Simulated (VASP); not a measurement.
# F (C2/c) in VASP: further runs

Runs on F. Level: PBE. Tasks: single point.

Everything below comes from runs of VASP 6.6.1. Logs are shortened: lines on timing, memory, paths and dates and some standing lists are left out, and cuts for length are marked.

## (1) The cell of the first run

It takes space group C2/c (No. 15, monoclinic). The conventional cell has a = 5.500 Å, b = 3.280 Å, c = 7.280 Å, α = 90.00°, β = 102.17°, γ = 90.00°. F (site symmetry 1) has 1 F at 1.49 Å within 2.0 Å.

## (2) Single point, PBE

Input file INCAR:

```
SYSTEM = F
ALGO = Normal
EDIFF = 1E-6
ENCUT = 520
GGA = PE
ISIF = 2
ISMEAR = 0
LASPH = .True.
LCHARG = .False.
LREAL = .False.
LWAVE = .False.
NBANDS = 22
NELM = 100
PREC = Accurate
SIGMA = 0.02
```

Input file KPOINTS:

```
k-points
0
Gamma
  12 12 6
  0 0 0
```

Input file POSCAR:

```
F
1.0
    2.7500000000     -1.6400000000      0.0000000000
    2.7500000000      1.6400000000      0.0000000000
   -1.5347200000      0.0000000000      7.1163900000
F
4
Direct
    0.9680000000      0.6020000000      0.0997000000
    0.3980000000      0.0320000000      0.4003000000
    0.0320000000      0.3980000000      0.9003000000
    0.6020000000      0.9680000000      0.5997000000
```

Potentials or basis: VASP PAW PBE potentials, release 64 (F).

Run with:

```
> cat potpaw_PBE.64/F/POTCAR > POTCAR
> mpirun -np 1 vasp_std > vasp.out
```

OUTCAR:

```text
SYSTEM = F
   EDIFF = 1E-6
   ENCUT = 520
   GGA = PE
   ISIF = 2
   ISMEAR = 0
   LASPH = .True.
   LREAL = .False.
   NELM = 100
   PREC = Accurate

 ion  position               nearest neighbor table
   1  0.968  0.602  0.100-   3 1.49
   2  0.398  0.032  0.400-   4 1.49
   3  0.032  0.398  0.900-   1 1.49
   4  0.602  0.968  0.600-   2 1.49

  LATTYP: Found a base centered monoclinic cell.
 ALAT       =     5.5000000000
 B/A-ratio  =     0.5963636364
 C/A-ratio  =     1.3236360154
 COS(beta)  =    -0.2108132423

  Lattice vectors:

 A1 = (   2.7500000000,  -1.6400000000,   0.0000000000)
 A2 = (   2.7500000000,   1.6400000000,   0.0000000000)
 A3 = (  -1.5347200000,   0.0000000000,   7.1163900000)

Analysis of symmetry for initial positions (statically):
=====================================================================
 Subroutine PRICEL returns:
 Original cell was already a primitive cell.

 Routine SETGRP: Setting up the symmetry group for a
 base centered monoclinic supercell.

 Subroutine GETGRP returns: Found  4 space group operations
 (whereof  2 operations were pure point group operations)
 out of a pool of  4 trial point group operations.

The static configuration has the point symmetry S_2 .
 The point group associated with its full space group is C_2h.

Analysis of symmetry for dynamics (positions and initial velocities):
=====================================================================
 Subroutine PRICEL returns:
 Original cell was already a primitive cell.

 Routine SETGRP: Setting up the symmetry group for a
 base centered monoclinic supercell.

 Subroutine GETGRP returns: Found  4 space group operations
 (whereof  2 operations were pure point group operations)
 out of a pool of  4 trial point group operations.

The dynamic configuration has the point symmetry S_2 .
 The point group associated with its full space group is C_2h.

 Subroutine INISYM returns: Found  4 space group operations
 (whereof  2 operations are pure point group operations),
 and found     1 'primitive' translations

----------------------------------------------------------------------------------------

                                     Primitive cell

  volume of cell :      64.1898

[... 87 lines left out ...]
   LNONCOLLINEAR =      F non collinear calculations
   LSORBIT =      F    spin-orbit coupling
   LASPH  =      T    aspherical Exc in radial PAW
   ENCUT  =  520.0 eV  38.22 Ry    6.18 a.u.   5.95  5.95 13.54*2*pi/ulx,y,z
   NELM   =    100;   NELMIN=  2; NELMDL= -5     # of ELM steps
   EDIFF  = 0.1E-05   stopping-criterion for ELM
   LREAL  =      F    real-space projection
   EDIFFG = 0.1E-04   stopping-criterion for IOM
   NSW    =      0    number of steps for IOM
   IBRION =     -1    ionic relax: 0-MD 1-quasi-New 2-CG
   NFREE  =      0    steps in history (QN), initial steepest desc. (CG)
   ISIF   =      2    stress and relaxation
   ISYM   =      2    0-nonsym 1-usesym 2-fastsym
   POTIM  = 0.5000    time-step for ionic-motion
   TEBEG  =    0.0;   TEEND  =   0.0 temperature during run
   PSTRESS=    0.0 pullay stress
   NELECT =      28.0000    total number of electrons
   NUPDOWN=      -1.0000    fix difference up-down
   EMIN   =  10.00;   EMAX   =-10.00  energy-range for DOS
   EFERMI =   0.00;   METHOD = LEGACY
   ISMEAR =     0;   SIGMA  =   0.02  broadening in eV -4-tet -1-fermi 0-gaus
   EFERMI_NEDOS =   21; number of points for ismear=-14 and -15
   IALGO  =     38    algorithm
   IMIX   =      4    mixing-type and parameters
     AMIX     =   0.40;   BMIX     =  1.00
     AMIX_MAG =   1.60;   BMIX_MAG =  1.00
  volume/ion in A,a.u.               =      16.05       108.29
  Fermi-wavevector in a.u.,A,eV,Ry     =   1.241572  2.346232 20.973411  1.541502
  Thomas-Fermi vector in A             =   2.375964
   LORBIT       =      0    0 simple, 1 ext, 2 COOP (PROOUT), +10 PAW based schemes
   GGA     = PE    functional components
   LHFCALC =     F    Hartree Fock is set to
   AEXX    =    0.0000 exact exchange contribution
   IVDW    =     0    specifies the selected vdW correction
   LEPSILON=     F    determine dielectric tensor
   LRPA    =     F    only Hartree local field effects (RPA)
 non-spin polarized calculation
 Gauss-broadening in eV      SIGMA  =   0.02
  energy-cutoff  :      520.00
  volume of cell :       64.19
 maximum number of plane-waves:      1746
   NGX = 11   NGY = 11   NGZ = 27

 number of electron      28.0000004 magnetization

 Free energy of the ion-electron system (eV)
  ---------------------------------------------------
  ext. energy  EPLUGINS =         0.00000000
  ---------------------------------------------------
  free energy    TOTEN  =        -7.18248567 eV

  energy without entropy =       -7.18248567  energy(sigma->0) =       -7.18248567

 E-fermi :  -5.2323     XC(G=0):  -7.6629

 val. band max:       -5.3984952423   @ k =   0.0000   0.0000   0.0000
 cond. band min:      -3.4737441227   @ k =   0.0000   0.0000   0.0000
 fundamental gap:      1.9247511196
 Fermi energy:        -5.2322916207

 k-point     1 :       0.0000    0.0000    0.0000
  band No.  band energies     occupation
      1     -29.2955      2.00000
      2     -29.1700      2.00000
      3     -24.3438      2.00000
      4     -24.0268      2.00000
      5     -11.5016      2.00000
      6     -10.7104      2.00000
[... 589 lines left out ...]
     21      11.0691      0.00000
     22      11.7445      0.00000

 [... further k-points ...]

------------------------ aborting loop because EDIFF is reached ----------------------------------------

  FORCE on cell =-STRESS in cart. coord.  units (eV):
  Direction    XX          YY          ZZ          XY          YZ          ZX
  --------------------------------------------------------------------------------------
  -------------------------------------------------------------------------------------
  Total        0.1094792     -0.3611182     -4.6006384      0.0000000      0.0000000     -0.2434725
  in kB        2.7325982     -9.0135047   -114.8318616      0.0000000      0.0000000     -6.0770690
  external PRESSURE =     -40.3709227 kB  Pullay stress =       0.0000000 kB

 VOLUME and BASIS-vectors are now :
 -----------------------------------------------------------------------------
  energy-cutoff  :      520.00
  volume of cell :       64.19
      direct lattice vectors                 reciprocal lattice vectors
     2.750000000 -1.640000000  0.000000000     0.181818182 -0.304878049  0.039210892
     2.750000000  1.640000000  0.000000000     0.181818182  0.304878049  0.039210892
    -1.534720000  0.000000000  7.116390000     0.000000000  0.000000000  0.140520685

 POSITION                                       TOTAL-FORCE (eV/Angst)
 -----------------------------------------------------------------------------------
      4.16449     -0.60024      0.70950        -0.114301     -0.500009     -1.583681
      0.56815     -0.60024      2.84869         0.114301     -0.500009      1.583681
     -0.19921      0.60024      6.40689         0.114301      0.500009      1.583681
      3.39713      0.60024      4.26770        -0.114301      0.500009     -1.583681
 -----------------------------------------------------------------------------------
    total drift:                                0.000000      0.000000      0.000000

  FREE ENERGIE OF THE ION-ELECTRON SYSTEM (eV)
  ---------------------------------------------------
  free  energy   TOTEN  =        -7.1824856735 eV

  energy  without entropy=       -7.1824856735  energy(sigma->0) =       -7.18248567
```

Wall time 5.1 min (1 thread of Intel Xeon 8259CL, shared host); peak memory 0.34 GiB.

Results:

```yaml
Free_energy: -7.1825 eV
Pressure: -4.0 GPa
Largest_force: 1.665 eV/Å
Band_gap_on_the_k_mesh: 1.92 eV
```

Forces on the atoms (eV/Å):
```
F   -0.114 -0.500 -1.584
F    0.114 -0.500  1.584
F    0.114  0.500  1.584
F   -0.114  0.500 -1.584
```

Caveat: the stress differs along the axes, from -11 to 0 GPa; forces of over 1 eV/Å act on the atoms, so gaps and moduli don't describe the material at rest. A k mesh can miss the band edges.

## (3) Single point, PBE

Input file INCAR:

```
PREC     = Accurate       # precision mode
ENCUT    = 520            # plane-wave cutoff, eV
EDIFF    = 1E-7           # SCF threshold, eV
ISMEAR   = 0              # smearing method
SIGMA    = 0.02           # smearing width, eV
LREAL    = False          # projectors in reciprocal space
LASPH    = True           # aspherical terms in the spheres
NELM     = 60             # most SCF steps
ALGO     = Normal         # electronic algorithm
ISIF     = 2              # what is computed and relaxed
LWAVE    = False          # write WAVECAR
LCHARG   = False          # write CHGCAR
GGA      = PE             # functional
NBANDS   = 22             # bands
```

Input file KPOINTS:

```
Automatic mesh
0
Gamma
  14 14 6
```

POSCAR is that of step 2.

Potentials or basis: VASP PAW PBE potentials, release 64 (F).

Run with:

```
> cat potpaw_PBE.64/F/POTCAR > POTCAR
> mpirun -np 1 vasp_std > vasp.out
```

Run time: 8.6 min. Hardware: 1 thread of Intel Xeon 8259CL, shared host; peak memory 0.4 GiB.

Results (log left out):

```
Free energy            : -7.1825 eV
Pressure               : -4.0 GPa
Largest force          : 1.665 eV/Å
Band gap on the k mesh : 1.92 eV
```

Forces on the atoms (eV/Å):
```
F   -0.114 -0.500 -1.584
F    0.114 -0.500  1.584
F    0.114  0.500  1.584
F   -0.114  0.500 -1.584
```

Stress tensor (GPa, compression positive):
```
  0.27   0.00  -0.61
  0.00  -0.90   0.00
 -0.61   0.00 -11.48
```

Levels at points of the mesh, in eV from the valence-band top:
| k point | band 11 | band 12 | band 13 | band 14 | band 15 | band 16 | band 17 | band 18 |
| --- | --- | --- | --- | --- | --- | --- | --- | --- |
| (0.00, 0.00, 0.00) | -0.27 | -0.18 | -0.11 | 0.00 | 1.92 | 2.89 | 9.41 | 11.68 |
| (0.50, 0.00, 0.00) | -0.54 | -0.53 | -0.19 | -0.14 | 2.52 | 2.52 | 13.92 | 14.15 |
| (0.50, 0.50, 0.00) | -0.70 | -0.43 | -0.40 | -0.10 | 2.40 | 2.62 | 14.24 | 14.67 |
| (0.00, 0.00, 0.50) | -0.21 | -0.21 | -0.08 | -0.08 | 2.41 | 2.41 | 10.20 | 10.20 |
| (0.50, 0.00, 0.50) | -0.65 | -0.36 | -0.30 | 0.00 | 2.33 | 2.65 | 14.21 | 14.29 |
| (0.50, 0.50, 0.50) | -0.58 | -0.58 | -0.28 | -0.28 | 2.53 | 2.53 | 14.21 | 14.21 |

Caveat: the stress differs along the axes, from -11 to 0 GPa; forces of over 1 eV/Å act on the atoms, so gaps and moduli don't describe the material at rest.
